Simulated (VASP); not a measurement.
# HfSiO4 (I4_1/amd) in VASP: single point with PBE

Aim: the single point of HfSiO4 with PBE.

Everything below comes from runs of VASP 6.6.1. Logs are shortened: lines on timing, memory, paths and dates and some standing lists are left out, and cuts for length are marked.

## (1) The cell of the first run

The structure is tetragonal, space group I4_1/amd (No. 141). Conventional cell: a = 6.647 Å, b = 6.647 Å, c = 6.015 Å, α = 90.00°, β = 90.00°, γ = 90.00°. Hf (site symmetry -4m2) has 8 O at 2.14 to 2.28 Å within 2.8 Å. Within 2.2 Å of Si (site symmetry -4m2) lie 4 O at 1.64 Å. O (site symmetry m) has 1 Si at 1.64 Å and 2 Hf at 2.14 to 2.28 Å within 2.3 Å.

## (2) Single point, PBE

INCAR

```
PREC = Accurate
ENCUT = 600
EDIFF = 1E-6
ISMEAR = -1
SIGMA = 0.01
LREAL = Auto
LASPH = T
NELM = 120
ALGO = Normal
ISIF = 2
LWAVE = F
LCHARG = F
GGA = PE
NBANDS = 182
GGA_COMPAT = F
```

KPOINTS

```
regular mesh
0
Gamma
  2 2 1
```

POSCAR

```
HfSiO4
1.0
    6.6465279250      0.0000000000      0.0000000000
    0.0000000000      6.6465279250      0.0000000000
    0.0000000000      0.0000000000     12.0294699300
Hf Si O
8 8 32
Direct
    0.0000000000      0.0000000000      0.0000000000
    0.5000000000      0.5000000000      0.2500000000
    0.0000000000      0.5000000000      0.1250000000
    0.5000000000      0.0000000000      0.3750000000
    0.0000000000      0.0000000000      0.5000000000
    0.5000000000      0.5000000000      0.7500000000
    0.0000000000      0.5000000000      0.6250000000
    0.5000000000      0.0000000000      0.8750000000
    0.0000000000      0.5000000000      0.3750000000
    0.5000000000      0.0000000000      0.1250000000
    0.0000000000      0.0000000000      0.2500000000
    0.5000000000      0.5000000000      0.0000000000
    0.0000000000      0.5000000000      0.8750000000
    0.5000000000      0.0000000000      0.6250000000
    0.0000000000      0.0000000000      0.7500000000
    0.5000000000      0.5000000000      0.5000000000
    0.0000000000      0.8158195100      0.1594552500
    0.5000000000      0.3158195100      0.4094552500
    0.1841804900      0.5000000000      0.2844552500
    0.6841804900      0.0000000000      0.0344552500
    0.3158195100      0.0000000000      0.0344552500
    0.8158195100      0.5000000000      0.2844552500
    0.0000000000      0.1841804900      0.1594552500
    0.5000000000      0.6841804900      0.4094552500
    0.3158195100      0.5000000000      0.0905447500
    0.8158195100      0.0000000000      0.3405447500
    0.0000000000      0.6841804900      0.4655447500
    0.5000000000      0.1841804900      0.2155447500
    0.0000000000      0.3158195100      0.4655447500
    0.5000000000      0.8158195100      0.2155447500
    0.1841804900      0.0000000000      0.3405447500
    0.6841804900      0.5000000000      0.0905447500
    0.0000000000      0.8158195100      0.6594552500
    0.5000000000      0.3158195100      0.9094552500
    0.1841804900      0.5000000000      0.7844552500
    0.6841804900      0.0000000000      0.5344552500
    0.3158195100      0.0000000000      0.5344552500
    0.8158195100      0.5000000000      0.7844552500
    0.0000000000      0.1841804900      0.6594552500
    0.5000000000      0.6841804900      0.9094552500
    0.3158195100      0.5000000000      0.5905447500
    0.8158195100      0.0000000000      0.8405447500
    0.0000000000      0.6841804900      0.9655447500
    0.5000000000      0.1841804900      0.7155447500
    0.0000000000      0.3158195100      0.9655447500
    0.5000000000      0.8158195100      0.7155447500
    0.1841804900      0.0000000000      0.8405447500
    0.6841804900      0.5000000000      0.5905447500
```

Potentials or basis: VASP PAW PBE potentials, release 64 (Hf_pv, Si, O).

On the command line:

```
cat potpaw_PBE.64/Hf_pv/POTCAR potpaw_PBE.64/Si/POTCAR potpaw_PBE.64/O/POTCAR > POTCAR
mpirun -np 1 vasp_std > vasp.out
```

OUTCAR:

```text
PREC = Accurate
   ENCUT = 600
   EDIFF = 1E-6
   ISMEAR = -1
   LREAL = Auto
   LASPH = T
   NELM = 120
   ISIF = 2
   GGA = PE

 ion  position               nearest neighbor table
   1  0.000  0.000  0.000-  20 2.14  21 2.14  43 2.14  45 2.14  42 2.28  17 2.28  23 2.28  47 2.28
                            11 3.01  15 3.01   3 3.65   8 3.65   3 3.65   8 3.65
   2  0.500  0.500  0.250-  19 2.14  22 2.14  28 2.14  30 2.14  25 2.28  18 2.28  24 2.28  32 2.28
                            12 3.01  16 3.01   3 3.65   4 3.65   4 3.65   3 3.65
   3  0.000  0.500  0.125-  17 2.14  23 2.14  25 2.14  32 2.14  22 2.28  19 2.28  43 2.28  45 2.28
                             9 3.01  13 3.01   1 3.65   2 3.65   1 3.65   2 3.65
   4  0.500  0.000  0.375-  18 2.14  24 2.14  26 2.14  31 2.14  30 2.28  28 2.28  36 2.28  37 2.28
                            10 3.01  14 3.01   2 3.65   5 3.65   2 3.65   5 3.65
   5  0.000  0.000  0.500-  27 2.14  29 2.14  36 2.14  37 2.14  33 2.28  26 2.28  31 2.28  39 2.28
                            11 3.01  15 3.01   4 3.65   7 3.65   7 3.65   4 3.65
   6  0.500  0.500  0.750-  35 2.14  38 2.14  44 2.14  46 2.14  41 2.28  34 2.28  40 2.28  48 2.28
                            12 3.01  16 3.01   7 3.65   8 3.65   8 3.65   7 3.65
   7  0.000  0.500  0.625-  33 2.14  39 2.14  41 2.14  48 2.14  38 2.28  29 2.28  27 2.28  35 2.28
                             9 3.01  13 3.01   5 3.65   6 3.65   5 3.65   6 3.65
   8  0.500  0.000  0.875-  34 2.14  40 2.14  42 2.14  47 2.14  20 2.28  44 2.28  46 2.28  21 2.28
                            10 3.01  14 3.01   1 3.65   6 3.65   6 3.65   1 3.65
   9  0.000  0.500  0.375-  19 1.64  22 1.64  27 1.64  29 1.64   3 3.01   7 3.01
[... 37 lines left out ...]
  47  0.184  0.000  0.841-  15 1.64   8 2.14   1 2.28
  48  0.684  0.500  0.591-  16 1.64   7 2.14   6 2.28

  LATTYP: Found a simple tetragonal cell.
 ALAT       =     6.6465279250
 C/A-ratio  =     1.8098878190

  Lattice vectors:

 A1 = (   6.6465279250,   0.0000000000,   0.0000000000)
 A2 = (   0.0000000000,   6.6465279250,   0.0000000000)
 A3 = (   0.0000000000,   0.0000000000,  12.0294699300)

Analysis of symmetry for initial positions (statically):
=====================================================================
 Subroutine PRICEL returns following result:

  LATTYP: Found a body centered tetragonal cell.
 ALAT       =     6.6465279250
 C/A-ratio  =     0.9049439095

  Lattice vectors:

 A1 = (  -3.3232639625,  -3.3232639625,  -3.0073674825)
 A2 = (   3.3232639625,   3.3232639625,  -3.0073674825)
 A3 = (   3.3232639625,  -3.3232639625,   3.0073674825)

   4 primitive cells build up your supercell.

 Routine SETGRP: Setting up the symmetry group for a
 simple tetragonal supercell.

 Subroutine GETGRP returns: Found 16 space group operations
 (whereof  8 operations were pure point group operations)
 out of a pool of 16 trial point group operations.

The static configuration has the point symmetry D_2d.
 The point group associated with its full space group is D_4h.

Analysis of symmetry for dynamics (positions and initial velocities):
=====================================================================
 Subroutine PRICEL returns following result:

  LATTYP: Found a body centered tetragonal cell.
 ALAT       =     6.6465279250
 C/A-ratio  =     0.9049439095

  Lattice vectors:

 A1 = (  -3.3232639625,  -3.3232639625,  -3.0073674825)
 A2 = (   3.3232639625,   3.3232639625,  -3.0073674825)
 A3 = (   3.3232639625,  -3.3232639625,   3.0073674825)

   4 primitive cells build up your supercell.

 Routine SETGRP: Setting up the symmetry group for a
 simple tetragonal supercell.

 Subroutine GETGRP returns: Found 16 space group operations
 (whereof  8 operations were pure point group operations)
 out of a pool of 16 trial point group operations.

The dynamic configuration has the point symmetry D_2d.
 The point group associated with its full space group is D_4h.

 Subroutine INISYM returns: Found 16 space group operations
 (whereof  8 operations are pure point group operations),
 and found     4 'primitive' translations

----------------------------------------------------------------------------------------

                                     Primitive cell

  volume of cell :     132.8545

[... 27 lines left out ...]
                 4          11
                 5          17
                 6          20
                 7          21
                 8          23
                 9          42
                10          43
                11          45
                12          47

----------------------------------------------------------------------------------------

 KPOINTS: regular mesh

Automatic generation of k-mesh.
 Grid dimensions read from file:
 generate k-points for:    2    2    1

 Generating k-lattice:

  Cartesian coordinates                     Fractional coordinates (reciprocal lattice)
     0.075227247  0.000000000  0.000000000     0.500000000  0.000000000  0.000000000
     0.000000000  0.075227247  0.000000000     0.000000000  0.500000000  0.000000000
     0.000000000  0.000000000  0.083129182     0.000000000  0.000000000  1.000000000

  Length of vectors
     0.075227247  0.075227247  0.083129182

  Shift w.r.t. Gamma in fractional coordinates (k-lattice)
     0.000000000  0.000000000  0.000000000

 Subroutine IBZKPT returns following result:
 ===========================================

 Found      3 irreducible k-points:

 Following reciprocal coordinates:
            Coordinates               Weight
  0.000000  0.000000  0.000000      1.000000
  0.500000  0.000000  0.000000      2.000000
  0.500000  0.500000  0.000000      1.000000
   k-points           NKPTS =      3   k-points in BZ     NKDIM =      3   number of bands    NBANDS=    182
   number of dos      NEDOS =    301   number of ions     NIONS =     48
   total plane-waves  NPLWV = 279936
   dimension x,y,z NGX =    54 NGY =   54 NGZ =   96
   dimension x,y,z NGXF=   108 NGYF=  108 NGZF=  192
   ions per type =               8   8  32
   NGX,Y,Z   is equivalent  to a cutoff of  13.51, 13.51, 13.27 a.u.
   NGXF,Y,Z  is equivalent  to a cutoff of  27.01, 27.01, 26.53 a.u.
 SYSTEM =  unknown system
   PREC   = accura    normal or accurate (medium, high low for compatibility)
   ISTART =      0    job   : 0-new  1-cont  2-samecut
   ICHARG =      2    charge: 1-file 2-atom 10-const
   ISPIN  =      1    spin polarized calculation?
   LNONCOLLINEAR =      F non collinear calculations
   LSORBIT =      F    spin-orbit coupling
   LASPH  =      T    aspherical Exc in radial PAW
   ENCUT  =  600.0 eV  44.10 Ry    6.64 a.u.  13.27 13.27 24.03*2*pi/ulx,y,z
   NELM   =    120;   NELMIN=  2; NELMDL= -5     # of ELM steps
   EDIFF  = 0.1E-05   stopping-criterion for ELM
   LREAL  =      T    real-space projection
   EDIFFG = 0.1E-04   stopping-criterion for IOM
   NSW    =      0    number of steps for IOM
   IBRION =     -1    ionic relax: 0-MD 1-quasi-New 2-CG
   NFREE  =      0    steps in history (QN), initial steepest desc. (CG)
   ISIF   =      2    stress and relaxation
   ISYM   =      2    0-nonsym 1-usesym 2-fastsym
   POTIM  = 0.5000    time-step for ionic-motion
   TEBEG  =    0.0;   TEEND  =   0.0 temperature during run
   PSTRESS=    0.0 pullay stress
   NELECT =     304.0000    total number of electrons
   NUPDOWN=      -1.0000    fix difference up-down
   EMIN   =  10.00;   EMAX   =-10.00  energy-range for DOS
   EFERMI =   0.00;   METHOD = LEGACY
   ISMEAR =    -1;   SIGMA  =   0.01  broadening in eV -4-tet -1-fermi 0-gaus
   EFERMI_NEDOS =   21; number of points for ismear=-14 and -15
   IALGO  =     38    algorithm
   IMIX   =      4    mixing-type and parameters
     AMIX     =   0.40;   BMIX     =  1.00
     AMIX_MAG =   1.60;   BMIX_MAG =  1.00
  volume/ion in A,a.u.               =      11.07        74.71
  Fermi-wavevector in a.u.,A,eV,Ry     =   1.359004  2.568145 25.128478  1.846891
  Thomas-Fermi vector in A             =   2.485789
   LORBIT       =      0    0 simple, 1 ext, 2 COOP (PROOUT), +10 PAW based schemes
   GGA     = PE    functional components
   LHFCALC =     F    Hartree Fock is set to
   AEXX    =    0.0000 exact exchange contribution
   IVDW    =     0    specifies the selected vdW correction
   LEPSILON=     F    determine dielectric tensor
   LRPA    =     F    only Hartree local field effects (RPA)
 non-spin polarized calculation
  energy-cutoff  :      600.00
  volume of cell :      531.42
 maximum number of plane-waves:     17761
 NGX is ok and might be reduce to    54
   NGX = 27   NGY = 27   NGZ = 49

 number of electron     303.9999826 magnetization

 Free energy of the ion-electron system (eV)
  ---------------------------------------------------
  ext. energy  EPLUGINS =         0.00000000
  ---------------------------------------------------
  free energy    TOTEN  =      -434.64696343 eV

  energy without entropy =     -434.64696343  energy(sigma->0) =     -434.64696343

 E-fermi :   3.3253     XC(G=0): -10.9362

 val. band max:        3.0524595337   @ k =   0.0000   0.0000   0.0000
 cond. band min:       8.3215702275   @ k =   0.5000   0.5000   0.0000
 fundamental gap:      5.2691106938
 Fermi energy:         3.3252554311

 k-point     1 :       0.0000    0.0000    0.0000
  band No.  band energies     occupation
      1     -26.4312      2.00000
      2     -26.4312      2.00000
      3     -26.4253      2.00000
      4     -26.4253      2.00000
      5     -26.4253      2.00000
      6     -26.4253      2.00000
[... 490 lines left out ...]
    163       9.3935      0.00000
    164       9.3935      0.00000
 [bands above 164 left out]

------------------------ aborting loop because EDIFF is reached ----------------------------------------

  FORCE on cell =-STRESS in cart. coord.  units (eV):
  Direction    XX          YY          ZZ          XY          YZ          ZX
  --------------------------------------------------------------------------------------
  -------------------------------------------------------------------------------------
  Total       -6.9679535     -6.9679535     -5.6075247      0.0000000      0.0000000      0.0000000
  in kB      -21.0077561    -21.0077561    -16.9061851      0.0000000      0.0000000      0.0000000
  external PRESSURE =     -19.6405657 kB  Pullay stress =       0.0000000 kB

 VOLUME and BASIS-vectors are now :
 -----------------------------------------------------------------------------
  energy-cutoff  :      600.00
  volume of cell :      531.42
      direct lattice vectors                 reciprocal lattice vectors
     6.646527925  0.000000000  0.000000000     0.150454495  0.000000000  0.000000000
     0.000000000  6.646527925  0.000000000     0.000000000  0.150454495  0.000000000
     0.000000000  0.000000000 12.029469930     0.000000000  0.000000000  0.083129182

 POSITION                                       TOTAL-FORCE (eV/Angst)
 -----------------------------------------------------------------------------------
      0.00000      0.00000      0.00000         0.000000     -0.000000      0.000000
      3.32326      3.32326      3.00737         0.000000     -0.000000     -0.000000
      0.00000      3.32326      1.50368         0.000000     -0.000000      0.000000
      3.32326      0.00000      4.51105         0.000000     -0.000000     -0.000000
      0.00000      0.00000      6.01473         0.000000     -0.000000      0.000000
      3.32326      3.32326      9.02210         0.000000     -0.000000      0.000000
[... 40 lines left out ...]
      1.22416      0.00000     10.11131         0.121888     -0.000000      0.107735
      4.54742      3.32326      7.10394         0.121888     -0.000000      0.107735
 -----------------------------------------------------------------------------------
    total drift:                                0.000000      0.000000      0.000000

  FREE ENERGIE OF THE ION-ELECTRON SYSTEM (eV)
  ---------------------------------------------------
  free  energy   TOTEN  =      -434.6469634299 eV

  energy  without entropy=     -434.6469634299  energy(sigma->0) =     -434.64696343
```

Run time: 23 min. Hardware: 1 thread of Intel Xeon 8259CL, shared host; peak memory 0.73 GiB.

What came out:

```yaml
Free_energy: -434.6470 eV
Pressure: -2.0 GPa
Largest_force: 0.163 eV/Å
Band_gap_on_the_k_mesh: 5.27 eV
```

Forces on the atoms (eV/Å):
```
Hf   0.000  0.000  0.000
Hf   0.000  0.000  0.000
Hf   0.000  0.000  0.000
Hf   0.000  0.000  0.000
Hf   0.000  0.000  0.000
Hf   0.000  0.000  0.000
Hf   0.000  0.000  0.000
Hf   0.000  0.000  0.000
Si   0.000  0.000  0.000
Si   0.000  0.000  0.000
Si   0.000  0.000  0.000
Si   0.000  0.000  0.000
Si   0.000  0.000  0.000
Si   0.000  0.000  0.000
Si   0.000  0.000  0.000
Si   0.000  0.000  0.000
O    0.000 -0.122 -0.108
O    0.000 -0.122 -0.108
O    0.122  0.000 -0.108
O    0.122  0.000 -0.108
O   -0.122  0.000 -0.108
O   -0.122  0.000 -0.108
O    0.000  0.122 -0.108
O    0.000  0.122 -0.108
O   -0.122  0.000  0.108
O   -0.122  0.000  0.108
O    0.000  0.122  0.108
O    0.000  0.122  0.108
O    0.000 -0.122  0.108
O    0.000 -0.122  0.108
O    0.122  0.000  0.108
O    0.122  0.000  0.108
O    0.000 -0.122 -0.108
O    0.000 -0.122 -0.108
O    0.122  0.000 -0.108
O    0.122  0.000 -0.108
O   -0.122  0.000 -0.108
O   -0.122  0.000 -0.108
O    0.000  0.122 -0.108
O    0.000  0.122 -0.108
O   -0.122  0.000  0.108
O   -0.122  0.000  0.108
O    0.000  0.122  0.108
O    0.000  0.122  0.108
O    0.000 -0.122  0.108
O    0.000 -0.122  0.108
O    0.122  0.000  0.108
O    0.122  0.000  0.108
```

Stress tensor (GPa, compression positive):
```
-2.10  0.00  0.00
 0.00 -2.10  0.00
 0.00  0.00 -1.69
```

Caveat: the k points lie up to 0.52 Å⁻¹ apart; spin-orbit coupling is left out, which moves the levels of the heavy elements.
